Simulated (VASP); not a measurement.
# AlRu (Pm-3m) in VASP: further runs

The runs below take AlRu through relaxation of cell and atoms, single point, with LDA.

Everything below comes from runs of VASP 6.6.1. Logs are shortened: lines on timing, memory, paths and dates and some standing lists are left out, and cuts for length are marked.

## Step 1: The cell of the first run

The structure is cubic, space group Pm-3m (No. 221). Conventional cell: a = 2.970 Å, b = 2.970 Å, c = 2.970 Å, α = 90.00°, β = 90.00°, γ = 90.00°. Ru (site symmetry m-3m) has 8 Al at 2.57 Å and 6 Ru at 2.97 Å within 3.4 Å. Within 3.4 Å of Al (site symmetry m-3m) lie 8 Ru at 2.57 Å and 6 Al at 2.97 Å.

## Step 2: Relaxation of cell and atoms, LDA

INCAR reads:

```
ALGO = Normal ; EDIFF = 1E-7
EDIFFG = -0.002 ; ENCUT = 500
GGA_COMPAT = F ; IBRION = 2
ISIF = 3 ; ISMEAR = 0
LASPH = T ; LCHARG = F
LREAL = F ; LWAVE = F
NELM = 120 ; NELMIN = 4
NSW = 100 ; PREC = Accurate
SIGMA = 0.1
```

KPOINTS reads:

```
k-points
0
Gamma
  14 14 14
```

POSCAR reads:

```
AlRu
1.0
    2.9700000000      0.0000000000      0.0000000000
    0.0000000000      2.9700000000      0.0000000000
    0.0000000000      0.0000000000      2.9700000000
Ru Al
1 1
Direct
    0.0000000000      0.0000000000      0.0000000000
    0.5000000000      0.5000000000      0.5000000000
```

Potentials or basis: VASP PAW LDA potentials, release 64 (Ru_pv, Al).

Launch:

```sh
$ cat potpaw_LDA.64/Ru_pv/POTCAR potpaw_LDA.64/Al/POTCAR > POTCAR
$ mpirun -np 1 vasp_std > vasp.out
```

OUTCAR:

```text
EDIFF = 1E-7
   EDIFFG = -0.002
   ENCUT = 500
   IBRION = 2
   ISIF = 3
   ISMEAR = 0
   LASPH = T
   LREAL = F
   NELM = 120
   NELMIN = 4
   NSW = 100
   PREC = Accurate

 ion  position               nearest neighbor table
   1  0.000  0.000  0.000-   2 2.57   2 2.57   2 2.57   2 2.57   2 2.57   2 2.57   2 2.57   2 2.57

   2  0.500  0.500  0.500-   1 2.57   1 2.57   1 2.57   1 2.57   1 2.57   1 2.57   1 2.57   1 2.57

  LATTYP: Found a simple cubic cell.
 ALAT       =     2.9700000000

  Lattice vectors:

 A1 = (   2.9700000000,   0.0000000000,   0.0000000000)
 A2 = (   0.0000000000,   2.9700000000,   0.0000000000)
 A3 = (   0.0000000000,   0.0000000000,   2.9700000000)

Analysis of symmetry for initial positions (statically):
=====================================================================
 Subroutine PRICEL returns:
 Original cell was already a primitive cell.

 Routine SETGRP: Setting up the symmetry group for a
 simple cubic supercell.

 Subroutine GETGRP returns: Found 48 space group operations
 (whereof 48 operations were pure point group operations)
 out of a pool of 48 trial point group operations.

The static configuration has the point symmetry O_h .

Analysis of symmetry for dynamics (positions and initial velocities):
=====================================================================
 Subroutine PRICEL returns:
 Original cell was already a primitive cell.

 Routine SETGRP: Setting up the symmetry group for a
 simple cubic supercell.

 Subroutine GETGRP returns: Found 48 space group operations
 (whereof 48 operations were pure point group operations)
 out of a pool of 48 trial point group operations.

The dynamic configuration has the point symmetry O_h .

 Subroutine INISYM returns: Found 48 space group operations
 (whereof 48 operations are pure point group operations),
 and found     1 'primitive' translations

----------------------------------------------------------------------------------------

                                     Primitive cell

  volume of cell :      26.1981

  direct lattice vectors                    reciprocal lattice vectors
     2.970000000  0.000000000  0.000000000     0.336700337  0.000000000  0.000000000
     0.000000000  2.970000000  0.000000000     0.000000000  0.336700337  0.000000000
     0.000000000  0.000000000  2.970000000     0.000000000  0.000000000  0.336700337

  length of vectors
     2.970000000  2.970000000  2.970000000     0.336700337  0.336700337  0.336700337

  position of ions in fractional coordinates (direct lattice)
     0.000000000  0.000000000  0.000000000
     0.500000000  0.500000000  0.500000000

  ion indices of the primitive-cell ions
   primitive index   ion index
                 1           1
                 2           2

----------------------------------------------------------------------------------------

 KPOINTS: k-points

Automatic generation of k-mesh.
 Grid dimensions read from file:
 generate k-points for:   14   14   14

 Generating k-lattice:

  Cartesian coordinates                     Fractional coordinates (reciprocal lattice)
     0.024050024  0.000000000  0.000000000     0.071428571  0.000000000  0.000000000
     0.000000000  0.024050024  0.000000000     0.000000000  0.071428571  0.000000000
     0.000000000  0.000000000  0.024050024     0.000000000  0.000000000  0.071428571

  Length of vectors
     0.024050024  0.024050024  0.024050024

  Shift w.r.t. Gamma in fractional coordinates (k-lattice)
     0.000000000  0.000000000  0.000000000

 Subroutine IBZKPT returns following result:
 ===========================================

 Found    120 irreducible k-points:

 Following reciprocal coordinates:
            Coordinates               Weight
  0.000000  0.000000  0.000000      1.000000
  0.071429  0.000000  0.000000      6.000000
  0.142857  0.000000  0.000000      6.000000
  0.214286  0.000000  0.000000      6.000000
  0.285714  0.000000  0.000000      6.000000
  0.357143  0.000000  0.000000      6.000000
[... 16 lines left out ...]
  0.285714  0.214286  0.000000     24.000000
  0.357143  0.214286  0.000000     24.000000
 [... further k-points ...]
   k-points           NKPTS =    120   k-points in BZ     NKDIM =    120   number of bands    NBANDS=     12
   number of dos      NEDOS =    301   number of ions     NIONS =      2
   total plane-waves  NPLWV =  13824
   dimension x,y,z NGX =    24 NGY =   24 NGZ =   24
   dimension x,y,z NGXF=    48 NGYF=   48 NGZF=   48
   ions per type =               1   1
   NGX,Y,Z   is equivalent  to a cutoff of  13.43, 13.43, 13.43 a.u.
   NGXF,Y,Z  is equivalent  to a cutoff of  26.87, 26.87, 26.87 a.u.
 SYSTEM =  unknown system
   PREC   = accura    normal or accurate (medium, high low for compatibility)
   ISTART =      0    job   : 0-new  1-cont  2-samecut
   ICHARG =      2    charge: 1-file 2-atom 10-const
   ISPIN  =      1    spin polarized calculation?
   LNONCOLLINEAR =      F non collinear calculations
   LSORBIT =      F    spin-orbit coupling
   LASPH  =      T    aspherical Exc in radial PAW
   ENCUT  =  500.0 eV  36.75 Ry    6.06 a.u.   5.41  5.41  5.41*2*pi/ulx,y,z
   NELM   =    120;   NELMIN=  4; NELMDL= -5     # of ELM steps
   EDIFF  = 0.1E-06   stopping-criterion for ELM
   LREAL  =      F    real-space projection
   EDIFFG = -.2E-02   stopping-criterion for IOM
   NSW    =    100    number of steps for IOM
   IBRION =      2    ionic relax: 0-MD 1-quasi-New 2-CG
   NFREE  =      1    steps in history (QN), initial steepest desc. (CG)
   ISIF   =      3    stress and relaxation
   ISYM   =      2    0-nonsym 1-usesym 2-fastsym
   POTIM  = 0.5000    time-step for ionic-motion
   TEBEG  =    0.0;   TEEND  =   0.0 temperature during run
   PSTRESS=    0.0 pullay stress
   NELECT =      17.0000    total number of electrons
   NUPDOWN=      -1.0000    fix difference up-down
   EMIN   =  10.00;   EMAX   =-10.00  energy-range for DOS
   EFERMI =   0.00;   METHOD = LEGACY
   ISMEAR =     0;   SIGMA  =   0.10  broadening in eV -4-tet -1-fermi 0-gaus
   EFERMI_NEDOS =   21; number of points for ismear=-14 and -15
   IALGO  =     38    algorithm
   IMIX   =      4    mixing-type and parameters
     AMIX     =   0.40;   BMIX     =  1.00
     AMIX_MAG =   1.60;   BMIX_MAG =  1.00
  volume/ion in A,a.u.               =      13.10        88.40
  Fermi-wavevector in a.u.,A,eV,Ry     =   1.417320  2.678347 27.331342  2.008797
  Thomas-Fermi vector in A             =   2.538563
   LORBIT       =      0    0 simple, 1 ext, 2 COOP (PROOUT), +10 PAW based schemes
   GGA     = CA    functional components
   LHFCALC =     F    Hartree Fock is set to
   AEXX    =    0.0000 exact exchange contribution
   IVDW    =     0    specifies the selected vdW correction
   LEPSILON=     F    determine dielectric tensor
   LRPA    =     F    only Hartree local field effects (RPA)
 conjugate gradient relaxation of ions
 non-spin polarized calculation
 Gauss-broadening in eV      SIGMA  =   0.10
  energy-cutoff  :      500.00
  volume of cell :       26.20
 maximum number of plane-waves:       691
 NGX is ok and might be reduce to    24

--------------------------------------- Ionic step        1  -------------------------------------------

 number of electron      16.9999996 magnetization

 Free energy of the ion-electron system (eV)
  ---------------------------------------------------
  ext. energy  EPLUGINS =         0.00000000
  ---------------------------------------------------
  free energy    TOTEN  =       -16.17805265 eV

  energy without entropy =      -16.16884429  energy(sigma->0) =      -16.17344847

------------------------ aborting loop because EDIFF is reached ----------------------------------------

  FORCE on cell =-STRESS in cart. coord.  units (eV):
  Direction    XX          YY          ZZ          XY          YZ          ZX
  --------------------------------------------------------------------------------------
  -------------------------------------------------------------------------------------
  Total       -0.5037874     -0.5037874     -0.5037874      0.0000000      0.0000000     -0.0000000
  in kB      -30.8097752    -30.8097752    -30.8097752      0.0000000      0.0000000     -0.0000000
  external PRESSURE =     -30.8097752 kB  Pullay stress =       0.0000000 kB
[... 57 lines left out ...]
  energy  without entropy=      -16.1627682946  energy(sigma->0) =      -16.16714233

--------------------------------------- Ionic step        3  -------------------------------------------

 number of electron      16.9999998 magnetization

 Free energy of the ion-electron system (eV)
  ---------------------------------------------------
  ext. energy  EPLUGINS =         0.00000000
  ---------------------------------------------------
  free energy    TOTEN  =       -16.18153576 eV

  energy without entropy =      -16.17250042  energy(sigma->0) =      -16.17701809

 E-fermi :  11.0212     XC(G=0): -12.9754

 val. band max:       11.0042008799   @ k =   0.0714   0.0714   0.0714
 cond. band min:      11.0262209524   @ k =   0.5000   0.2857   0.1429
 fundamental gap:      0.0220200725
 Fermi energy:        11.0211754737

 k-point     1 :       0.0000    0.0000    0.0000
  band No.  band energies     occupation
      1     -30.5554      2.00000
      2     -30.5554      2.00000
      3     -30.5554      2.00000
      4       1.1555      2.00000
      5       7.2352      2.00000
      6       7.2352      2.00000
      7      11.2212      0.00467
      8      11.2212      0.00467
      9      11.2212      0.00467
     10      17.2184      0.00000
     11      17.2184      0.00000
     12      17.2184      0.00000
[... 331 lines left out ...]
 k-point    24 :       0.3571    0.2143    0.0000
  band No.  band energies     occupation
      1     -30.7424      2.00000
      2     -30.6307      2.00000
      3     -30.5303      2.00000
      4       4.0723      2.00000
      5       6.9450      2.00000
      6       8.3351      2.00000
      7       9.3253      2.00000
      8       9.7711      2.00000
      9      10.6671      2.00000
     10      13.7823      0.00000
     11      17.5788      0.00000
     12      20.0561      0.00000

 [... further k-points ...]

------------------------ aborting loop because EDIFF is reached ----------------------------------------

  FORCE on cell =-STRESS in cart. coord.  units (eV):
  Direction    XX          YY          ZZ          XY          YZ          ZX
  --------------------------------------------------------------------------------------
  -------------------------------------------------------------------------------------
  Total       -0.0019452     -0.0019452     -0.0019452     -0.0000000      0.0000000     -0.0000000
  in kB       -0.1205968     -0.1205968     -0.1205968     -0.0000000      0.0000000     -0.0000000
  external PRESSURE =      -0.1205968 kB  Pullay stress =       0.0000000 kB
[... 17 lines left out ...]
  FREE ENERGIE OF THE ION-ELECTRON SYSTEM (eV)
  ---------------------------------------------------
  free  energy   TOTEN  =       -16.1815357562 eV

  energy  without entropy=      -16.1725004152  energy(sigma->0) =      -16.17701809

 reached required accuracy - stopping structural energy minimisation
```

Run time: 57 s. Hardware: 1 thread of Intel Xeon 8481C, shared host; peak memory 0.16 GiB.

Results:

```yaml
Free_energy: -16.1815 eV
Relaxed_volume: 12.92 Å³/atom
Relaxed_cell: a = 2.957 Å, b = 2.957 Å, c = 2.957 Å, α = 90.00°, β = 90.00°, γ = 90.00°
Space_group_after_relaxing_to_0.1_Å: Pm-3m (No. 221)
Energy_gained_by_relaxing: 1.7 meV/atom
Ionic_steps: 3
Pressure_after_relaxing: 0.0 GPa
Band_gap_on_the_k_mesh: zero (an odd number of electrons rules out a gap without spin polarisation)
```

Step by step:
| step | energy change (eV) | largest force (eV/Å) | pressure (GPa) | volume (Å³) |
| --- | --- | --- | --- | --- |
| 1 | 0.0000 | 0.0000 | -3.08 | 26.20 |
| 2 | 0.0065 | 0.0000 | 5.60 | 25.25 |
| 3 | -0.0035 | 0.0000 | -0.01 | 25.84 |

Final structure:
```cif
data_structure
_symmetry_space_group_name_H-M 'P 1'
_symmetry_Int_Tables_number 1
_cell_length_a 2.9565
_cell_length_b 2.9565
_cell_length_c 2.9565
_cell_angle_alpha 90.000
_cell_angle_beta 90.000
_cell_angle_gamma 90.000
_cell_volume 25.84
loop_
_atom_site_label
_atom_site_type_symbol
_atom_site_fract_x
_atom_site_fract_y
_atom_site_fract_z
_atom_site_occupancy
Ru1 Ru 0.00000 0.00000 0.00000 1
Al1 Al 0.50000 0.50000 0.50000 1
```

(Part 1 of 2 ends here.)

The gap in the log of VASP goes by the Fermi energy; the results here count the filled bands.